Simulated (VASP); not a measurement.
# AlGa14P16 (a cell with a defect) in VASP: a series of runs

Runs on AlGa14P16 (a cell with a defect). Level: PBE. Tasks: single point.

Everything below comes from runs of VASP 6.6.1. Logs are shortened: lines on timing, memory, paths and dates and some standing lists are left out, and cuts for length are marked.

### 1 The cell of the first run

The cell holds a defect, 31 atoms: a = 9.442 Å, b = 9.442 Å, c = 9.442 Å, α = 109.47°, β = 109.47°, γ = 109.47°.

### 2 Single point, PBE

INCAR

```
SYSTEM = AlGa14P16
ALGO = Normal
EDIFF = 1E-6
ENCUT = 400
GGA = PE
GGA_COMPAT = .FALSE.
ISIF = 2
ISMEAR = -1
LASPH = .TRUE.
LCHARG = .FALSE.
LREAL = Auto
LWAVE = .FALSE.
NBANDS = 154
NELECT = 268.0
NELM = 120
PREC = Accurate
SIGMA = 0.01
```

KPOINTS

```
k-points
0
G
  1 1 1
  0 0 0
```

POSCAR

```
AlGa14P16
1.0
   -5.4516250000      5.4516250000     -5.4516250000
    5.4516250000      5.4516250000      5.4516250000
    5.4516250000     -5.4516250000     -5.4516250000
Al Ga P
1 14 16
Direct
    0.2534118726      0.4898631142      0.2537695641
   -0.0010052966      0.2345230092      0.7458972325
   -0.0006197235      0.4965918419      0.4991216380
   -0.0016970169      0.7429017036      0.2364252860
    0.2368877170     -0.0041716002      0.7450048380
    0.2518552725      0.2502877582      0.4915432555
    0.2363209135      0.7426756242     -0.0012620090
    0.4985073258     -0.0031172357      0.4987263431
    0.4911880403      0.2504957696      0.2519546007
    0.4989646206      0.4965728567     -0.0003171531
    0.5071750166      0.7576160319      0.7606857588
    0.7445048036     -0.0042646000      0.2371615803
    0.7460218742      0.2343854355     -0.0005983537
    0.7602421296      0.5037074267      0.7606920872
    0.7606258684      0.7575200055      0.5077374177
   -0.0007251049     -0.0037528260      0.7683793364
   -0.0021355101      0.2453716094      0.4964528925
    0.0006587027      0.4943611309      0.2484702268
   -0.0024367047      0.7652960356     -0.0023361842
    0.2476901841     -0.0038164767      0.4963019283
    0.2336562034      0.2331310389      0.2340030725
    0.2482309403      0.4941156077      0.0009349506
    0.2475063857      0.7469790200      0.7496389609
    0.4959402013     -0.0035974595      0.2479801894
    0.4964970078      0.2453684910     -0.0019009928
    0.5013203403      0.4982872079      0.7513179098
    0.5001248252      0.7477982253      0.5003283425
    0.7680057781     -0.0041692156     -0.0004882031
    0.7492631096      0.2440646596      0.7495448605
    0.7510334075      0.4981291817      0.5017259991
    0.7493323550      0.7470044253      0.2479924793
```

Potentials or basis: VASP PAW PBE potentials, release 64 (Al, Ga_d, P).

Run with:

```sh
cat potpaw_PBE.64/Al/POTCAR potpaw_PBE.64/Ga_d/POTCAR potpaw_PBE.64/P/POTCAR > POTCAR
mpirun -np 1 vasp_gam > vasp.out
```

OUTCAR:

```text
SYSTEM = AlGa14P16
   EDIFF = 1E-6
   ENCUT = 400
   GGA = PE
   ISIF = 2
   ISMEAR = -1
   LASPH = .TRUE.
   LREAL = Auto
   NELECT = 268.0
   NELM = 120
   PREC = Accurate

 ion  position               nearest neighbor table
   1  0.253  0.490  0.254-  21 2.31  27 2.37  18 2.39  22 2.39
   2  0.999  0.235  0.746-  16 2.33  17 2.39  29 2.40  22 2.41
   3  0.999  0.497  0.499-  23 2.36  30 2.36  17 2.36  18 2.36
   4  0.998  0.743  0.236-  19 2.33  18 2.39  20 2.40  31 2.40
   5  0.237  0.996  0.745-  16 2.33  20 2.39  23 2.40  25 2.40
   6  0.252  0.250  0.492-  21 2.33  26 2.39  17 2.40  20 2.40
   7  0.236  0.743  0.999-  19 2.33  22 2.39  24 2.40  23 2.40
   8  0.499  0.997  0.499-  29 2.36  24 2.36  20 2.36  27 2.36
   9  0.491  0.250  0.252-  21 2.33  30 2.39  25 2.40  24 2.40
  10  0.499  0.497  1.000-  31 2.36  26 2.36  25 2.36  22 2.36
  11  0.507  0.758  0.761-  28 2.33  23 2.39  26 2.40  27 2.41
  12  0.745  0.996  0.237-  28 2.33  24 2.39  31 2.40  17 2.40
  13  0.746  0.234  0.999-  28 2.33  25 2.39  29 2.40  18 2.41
  14  0.760  0.504  0.761-  19 2.33  29 2.38  26 2.40  30 2.40
  15  0.761  0.758  0.508-  16 2.33  31 2.39  30 2.40  27 2.41
  16  0.999  0.996  0.768-   5 2.33   2 2.33  15 2.33
  17  0.998  0.245  0.496-   3 2.36   2 2.39   6 2.40  12 2.40
  18  0.001  0.494  0.248-   3 2.36   1 2.39   4 2.39  13 2.41
  19  0.998  0.765  0.998-  14 2.33   7 2.33   4 2.33
  20  0.248  0.996  0.496-   8 2.36   5 2.39   4 2.40   6 2.40
  21  0.234  0.233  0.234-   1 2.31   6 2.33   9 2.33
  22  0.248  0.494  0.001-  10 2.36   1 2.39   7 2.39   2 2.41
  23  0.248  0.747  0.750-   3 2.36  11 2.39   5 2.40   7 2.40
  24  0.496  0.996  0.248-   8 2.36  12 2.39   7 2.40   9 2.40
  25  0.496  0.245  0.998-  10 2.36  13 2.39   9 2.40   5 2.40
  26  0.501  0.498  0.751-  10 2.36   6 2.39  14 2.40  11 2.40
  27  0.500  0.748  0.500-   8 2.36   1 2.37  11 2.41  15 2.41
  28  0.768  0.996  1.000-  12 2.33  13 2.33  11 2.33
  29  0.749  0.244  0.750-   8 2.36  14 2.38   2 2.40  13 2.40
  30  0.751  0.498  0.502-   3 2.36   9 2.39  14 2.40  15 2.40
  31  0.749  0.747  0.248-  10 2.36  15 2.39  12 2.40   4 2.40

  LATTYP: Found a body centered cubic cell.
 ALAT       =    10.9032500000

  Lattice vectors:

 A1 = (  -5.4516250000,   5.4516250000,  -5.4516250000)
 A2 = (   5.4516250000,   5.4516250000,   5.4516250000)
 A3 = (   5.4516250000,  -5.4516250000,  -5.4516250000)

Analysis of symmetry for initial positions (statically):
=====================================================================
 Subroutine PRICEL returns:
 Original cell was already a primitive cell.

 Routine SETGRP: Setting up the symmetry group for a
 body centered cubic supercell.

 Subroutine GETGRP returns: Found  1 space group operations
 (whereof  1 operations were pure point group operations)
 out of a pool of 48 trial point group operations.

The static configuration has the point symmetry C_1 .

Analysis of symmetry for dynamics (positions and initial velocities):
=====================================================================
 Subroutine PRICEL returns:
 Original cell was already a primitive cell.

 Routine SETGRP: Setting up the symmetry group for a
 body centered cubic supercell.

 Subroutine GETGRP returns: Found  1 space group operations
 (whereof  1 operations were pure point group operations)
 out of a pool of 48 trial point group operations.

The dynamic configuration has the point symmetry C_1 .

 Subroutine INISYM returns: Found  1 space group operations
 (whereof  1 operations are pure point group operations),
 and found     1 'primitive' translations

----------------------------------------------------------------------------------------

                                     Primitive cell

  volume of cell :     648.0939

  direct lattice vectors                    reciprocal lattice vectors
    -5.451625000  5.451625000 -5.451625000     0.000000000  0.091715773 -0.091715773
     5.451625000  5.451625000  5.451625000     0.091715773  0.091715773  0.000000000
     5.451625000 -5.451625000 -5.451625000     0.091715773  0.000000000 -0.091715773

  length of vectors
     9.442491484  9.442491484  9.442491484     0.129705690  0.129705690  0.129705690

  position of ions in fractional coordinates (direct lattice)
     0.253411873  0.489863114  0.253769564
     0.998994703  0.234523009  0.745897232
     0.999380276  0.496591842  0.499121638
     0.998302983  0.742901704  0.236425286
     0.236887717  0.995828400  0.745004838
     0.251855273  0.250287758  0.491543255
[... 23 lines left out ...]
     0.751033408  0.498129182  0.501725999
     0.749332355  0.747004425  0.247992479

  ion indices of the primitive-cell ions
   primitive index   ion index
                 1           1
                 2           2
                 3           3
                 4           4
                 5           5
                 6           6
[... 23 lines left out ...]
                30          30
                31          31

----------------------------------------------------------------------------------------

 KPOINTS: k-points

Automatic generation of k-mesh.
 Grid dimensions read from file:
 generate k-points for:    1    1    1

 Generating k-lattice:

  Cartesian coordinates                     Fractional coordinates (reciprocal lattice)
     0.000000000  0.091715773 -0.091715773     1.000000000  0.000000000  0.000000000
     0.091715773  0.091715773  0.000000000     0.000000000  1.000000000  0.000000000
     0.091715773  0.000000000 -0.091715773     0.000000000  0.000000000  1.000000000

  Length of vectors
     0.129705690  0.129705690  0.129705690

  Shift w.r.t. Gamma in fractional coordinates (k-lattice)
     0.000000000  0.000000000  0.000000000

 Subroutine IBZKPT returns following result:
 ===========================================

 Found      1 irreducible k-points:

 Following reciprocal coordinates:
            Coordinates               Weight
  0.000000  0.000000  0.000000      1.000000
   k-points           NKPTS =      1   k-points in BZ     NKDIM =      1   number of bands    NBANDS=    154
   number of dos      NEDOS =    301   number of ions     NIONS =     31
   total plane-waves  NPLWV = 262144
   dimension x,y,z NGX =    64 NGY =   64 NGZ =   64
   dimension x,y,z NGXF=   128 NGYF=  128 NGZF=  128
   ions per type =               1  14  16
   NGX,Y,Z   is equivalent  to a cutoff of  11.27, 11.27, 11.27 a.u.
   NGXF,Y,Z  is equivalent  to a cutoff of  22.54, 22.54, 22.54 a.u.
 SYSTEM =  AlGa14P16
   PREC   = accura    normal or accurate (medium, high low for compatibility)
   ISTART =      0    job   : 0-new  1-cont  2-samecut
   ICHARG =      2    charge: 1-file 2-atom 10-const
   ISPIN  =      1    spin polarized calculation?
   LNONCOLLINEAR =      F non collinear calculations
   LSORBIT =      F    spin-orbit coupling
   LASPH  =      T    aspherical Exc in radial PAW
   ENCUT  =  400.0 eV  29.40 Ry    5.42 a.u.  15.40 15.40 15.40*2*pi/ulx,y,z
   NELM   =    120;   NELMIN=  2; NELMDL= -5     # of ELM steps
   EDIFF  = 0.1E-05   stopping-criterion for ELM
   LREAL  =      T    real-space projection
   EDIFFG = 0.1E-04   stopping-criterion for IOM
   NSW    =      0    number of steps for IOM
   IBRION =     -1    ionic relax: 0-MD 1-quasi-New 2-CG
   NFREE  =      0    steps in history (QN), initial steepest desc. (CG)
   ISIF   =      2    stress and relaxation
   ISYM   =      2    0-nonsym 1-usesym 2-fastsym
   POTIM  = 0.5000    time-step for ionic-motion
   TEBEG  =    0.0;   TEEND  =   0.0 temperature during run
   PSTRESS=    0.0 pullay stress
   NELECT =     268.0000    total number of electrons
   NUPDOWN=      -1.0000    fix difference up-down
   EMIN   =  10.00;   EMAX   =-10.00  energy-range for DOS
   EFERMI =   0.00;   METHOD = LEGACY
   ISMEAR =    -1;   SIGMA  =   0.01  broadening in eV -4-tet -1-fermi 0-gaus
   EFERMI_NEDOS =   21; number of points for ismear=-14 and -15
   IALGO  =     38    algorithm
   IMIX   =      4    mixing-type and parameters
     AMIX     =   0.40;   BMIX     =  1.00
     AMIX_MAG =   1.60;   BMIX_MAG =  1.00
  volume/ion in A,a.u.               =      20.91       141.08
  Fermi-wavevector in a.u.,A,eV,Ry     =   1.219665  2.304832 20.239782  1.487582
  Thomas-Fermi vector in A             =   2.354909
   LORBIT       =      0    0 simple, 1 ext, 2 COOP (PROOUT), +10 PAW based schemes
   GGA     = PE    functional components
   LHFCALC =     F    Hartree Fock is set to
   AEXX    =    0.0000 exact exchange contribution
   IVDW    =     0    specifies the selected vdW correction
   LEPSILON=     F    determine dielectric tensor
   LRPA    =     F    only Hartree local field effects (RPA)
 non-spin polarized calculation
  energy-cutoff  :      400.00
  volume of cell :      648.09
 maximum number of plane-waves:      5925
 NGX is ok and might be reduce to    64
   NGX = 31   NGY = 31   NGZ = 31

 number of electron     268.0000024 magnetization

 Free energy of the ion-electron system (eV)
  ---------------------------------------------------
  ext. energy  EPLUGINS =         0.00000000
  ---------------------------------------------------
  free energy    TOTEN  =      -123.07111467 eV

  energy without entropy =     -123.07111467  energy(sigma->0) =     -123.07111467

 E-fermi :   5.1045     XC(G=0):  -9.7150

 val. band max:        4.8486637511   @ k =   0.0000   0.0000   0.0000
 cond. band min:       6.0394324360   @ k =   0.0000   0.0000   0.0000
 fundamental gap:      1.1907686849
 Fermi energy:         5.1044561749

 k-point     1 :       0.0000    0.0000    0.0000
  band No.  band energies     occupation
      1     -10.3764      2.00000
      2     -10.3730      2.00000
      3     -10.3727      2.00000
      4     -10.3674      2.00000
      5     -10.3630      2.00000
      6     -10.3624      2.00000
[... 138 lines left out ...]
    145       7.5112      0.00000
    146       7.5393      0.00000
 [bands above 146 left out]

------------------------ aborting loop because EDIFF is reached ----------------------------------------

  FORCE on cell =-STRESS in cart. coord.  units (eV):
  Direction    XX          YY          ZZ          XY          YZ          ZX
  --------------------------------------------------------------------------------------
  -------------------------------------------------------------------------------------
  Total       35.0186774     35.0318338     34.5024553      0.1220666     -0.0771927     -0.0781627
  in kB       86.5709946     86.6035191     85.2948226      0.3017655     -0.1908310     -0.1932290
  external PRESSURE =      86.1564454 kB  Pullay stress =       0.0000000 kB

 VOLUME and BASIS-vectors are now :
 -----------------------------------------------------------------------------
  energy-cutoff  :      400.00
  volume of cell :      648.09
      direct lattice vectors                 reciprocal lattice vectors
    -5.451625000  5.451625000 -5.451625000     0.000000000  0.091715773 -0.091715773
     5.451625000  5.451625000  5.451625000     0.091715773  0.091715773  0.000000000
     5.451625000 -5.451625000 -5.451625000     0.091715773  0.000000000 -0.091715773

 POSITION                                       TOTAL-FORCE (eV/Angst)
 -----------------------------------------------------------------------------------
      2.67250      2.66860     -0.09441        -0.007099     -0.004672      0.018389
     -0.10126      2.65832     -8.23397        -0.003510     -0.003992      0.000575
     -0.01999      5.43446     -5.46204        -0.003079     -0.001707      0.001911
     -0.10345      8.20349     -2.68125        -0.004509     -0.001272      0.001627
      8.19895      2.65882      0.07597         0.005202     -0.000107      0.011607
      2.67116      0.05779     -2.68826        -0.006158      0.010371      0.020072
[... 23 lines left out ...]
      1.35648      4.07474     -4.11396        -0.012835      0.004430     -0.001488
      1.33927      6.80550     -1.36465        -0.009207      0.000303     -0.000451
 -----------------------------------------------------------------------------------
    total drift:                               -0.001901     -0.003390      0.000599

  FREE ENERGIE OF THE ION-ELECTRON SYSTEM (eV)
  ---------------------------------------------------
  free  energy   TOTEN  =      -123.0711146694 eV

  energy  without entropy=     -123.0711146694  energy(sigma->0) =     -123.07111467
```

Run time: 2.8 min. Hardware: 1 thread of Intel Xeon 8481C, shared host; peak memory 0.56 GiB.

Results:

```
Free energy   : -123.0711 eV
Largest force : 0.025 eV/Å
```

Forces in eV/Å, atoms in the order of the input:
```
Al  -0.007 -0.005  0.018
Ga  -0.004 -0.004  0.001
Ga  -0.003 -0.002  0.002
Ga  -0.005 -0.001  0.002
Ga   0.005  0.000  0.012
Ga  -0.006  0.010  0.020
Ga   0.000 -0.001  0.008
Ga  -0.012 -0.015 -0.015
Ga   0.010 -0.010  0.015
Ga  -0.001 -0.004  0.002
Ga  -0.005  0.014 -0.001
Ga  -0.002  0.006  0.010
Ga  -0.003 -0.004  0.007
Ga   0.006  0.012 -0.016
Ga   0.018 -0.004  0.005
P   -0.017  0.009 -0.017
P    0.012 -0.004 -0.011
P    0.008  0.012 -0.008
P   -0.006 -0.010  0.011
P    0.008 -0.004 -0.004
P   -0.007 -0.005 -0.002
P    0.012  0.008 -0.008
P    0.000 -0.008 -0.004
P   -0.008  0.007 -0.005
P   -0.003  0.012 -0.009
P    0.004 -0.013 -0.005
P    0.004  0.005  0.006
P    0.010 -0.015 -0.015
P    0.013  0.010  0.002
P   -0.013  0.004 -0.001
P   -0.009  0.000  0.000
```

Levels at points of the mesh, in eV from the Fermi level:
```csv
k point,band 130,band 131,band 132,band 133,band 134,band 135,band 136,band 137,band 138,band 139
"(0.00, 0.00, 0.00)",-1.17,-1.15,-0.27,-0.27,-0.26,0.93,0.95,0.97,0.98,1.09
```

Caveat: the k points lie up to 0.81 Å⁻¹ apart, too coarse for converged energies, forces and pressures; the cell carries a net charge on a neutralising background, which shifts energy and pressure; the cell is charged against a uniform background, so pressure and absolute levels hang on convention.

### 3 Single point, PBE

INCAR

```
SYSTEM = AlGa14P16
PREC = Accurate ; ENCUT = 400
EDIFF = 1E-6 ; ISMEAR = -1
SIGMA = 0.01 ; LREAL = Auto
LASPH = .True. ; NELM = 120
ALGO = Normal ; ISIF = 2
LWAVE = .False. ; LCHARG = .False.
GGA = PE ; NELECT = 268.0
NBANDS = 154 ; GGA_COMPAT = .False.
```

KPOINTS

```
regular mesh
0
Gamma
  1 1 1
  0 0 0
```

POSCAR

```
AlGa14P16
1.0
   -5.4516250000      5.4516250000     -5.4516250000
    5.4516250000      5.4516250000      5.4516250000
    5.4516250000     -5.4516250000     -5.4516250000
Al Ga P
1 14 16
Direct
    0.0410337285      0.1085618508      0.0416435466
   -0.0008541490      0.2566962144      0.7348832688
    0.0098931053      0.5051525004      0.4861268888
   -0.0010850893      0.7350297388      0.2350467980
    0.2386270149     -0.0105828079      0.7524742623
    0.2618390847      0.2436387316      0.5109785614
    0.2355510513      0.7351153097     -0.0016206177
    0.5020981817     -0.0120210029      0.5017773600
    0.5108625410      0.2439125949      0.2612720061
    0.4863026162      0.5057554399      0.0101042350
    0.5085818449      0.7509359136      0.7391811616
    0.7526794304     -0.0102374063      0.2389147273
    0.7342704240      0.2565896407     -0.0014757985
    0.7633247885      0.5165977117      0.7631492445
    0.7399094765      0.7512772797      0.5084353748
   -0.0027128608      0.0122945911      0.7564942563
    0.0013032811      0.2467522069      0.4824892578
    0.0050071309      0.4842879875      0.2283679637
    0.0055736592      0.7881567423      0.0051191159
    0.2450451012     -0.0159190150      0.5024950359
    0.2996231399      0.2929374269      0.2996919267
    0.2287986609      0.4850047463      0.0057037122
    0.2583569119      0.7477302639      0.7560529200
    0.5025371334     -0.0155788412      0.2447530782
    0.4820426937      0.2468708871      0.0006571435
    0.5084807741      0.5057711233      0.7652410061
    0.4706572811      0.7201682067      0.4700332470
    0.7557372343      0.0122465320     -0.0029366473
    0.7474648385      0.2550196501      0.7473029601
    0.7653119941      0.5058576113      0.5082814757
    0.7566840162      0.7480044024      0.2582595098
```

Potentials or basis: VASP PAW PBE potentials, release 64 (Al, Ga_d, P).

Run with:

```sh
cat potpaw_PBE.64/Al/POTCAR potpaw_PBE.64/Ga_d/POTCAR potpaw_PBE.64/P/POTCAR > POTCAR
mpirun -np 1 vasp_gam > vasp.out
```

Wall time 3.2 min (1 thread of Intel Xeon 8481C, shared host); peak memory 0.56 GiB.

Results (log left out):

- Free energy: -122.1908 eV
- Largest force: 1.248 eV/Å

Forces in eV/Å, atoms in the order of the input:
```
Al  -0.839 -0.825 -0.414
Ga   0.111  0.042 -0.046
Ga  -0.007  0.019  0.047
Ga   0.047 -0.052  0.011
Ga  -0.025  0.086 -0.022
Ga  -0.048  0.015  0.028
Ga  -0.041  0.044  0.013
Ga   0.040  0.041 -0.004
Ga   0.019 -0.052  0.022
Ga   0.013 -0.005  0.046
Ga  -0.020 -0.043  0.026
Ga   0.081 -0.026 -0.022
Ga   0.042  0.109 -0.051
Ga   0.049  0.049  0.040
Ga  -0.038 -0.022  0.022
P   -0.128  0.055  0.052
P    0.031 -0.014 -0.023
P    0.047  0.097 -0.010
P    0.053  0.046 -0.023
P    0.006  0.021  0.034
P    0.322  0.319  0.121
P    0.090  0.049 -0.006
P    0.009  0.028  0.055
P    0.023  0.007  0.031
P   -0.012  0.032 -0.030
P   -0.032  0.006 -0.003
P    0.068  0.062 -0.013
P    0.051 -0.125  0.043
P    0.057  0.061  0.023
P    0.003 -0.035 -0.003
P    0.026  0.013  0.055
```

Levels at points of the mesh, in eV from the Fermi level:
```
           k point  band 130  band 131  band 132  band 133  band 134  band 135  band 136  band 137  band 138  band 139
(0.00, 0.00, 0.00)     -1.25     -1.12     -0.49     -0.33     -0.25      0.65      0.84      0.90      0.94      1.02
```

Caveat: the k points lie up to 0.81 Å⁻¹ apart, too coarse for converged energies, forces and pressures; the cell carries a net charge on a neutralising background, which shifts energy and pressure; the cell is charged against a uniform background, so pressure and absolute levels hang on convention.

(Continued in part 2 of 2.)
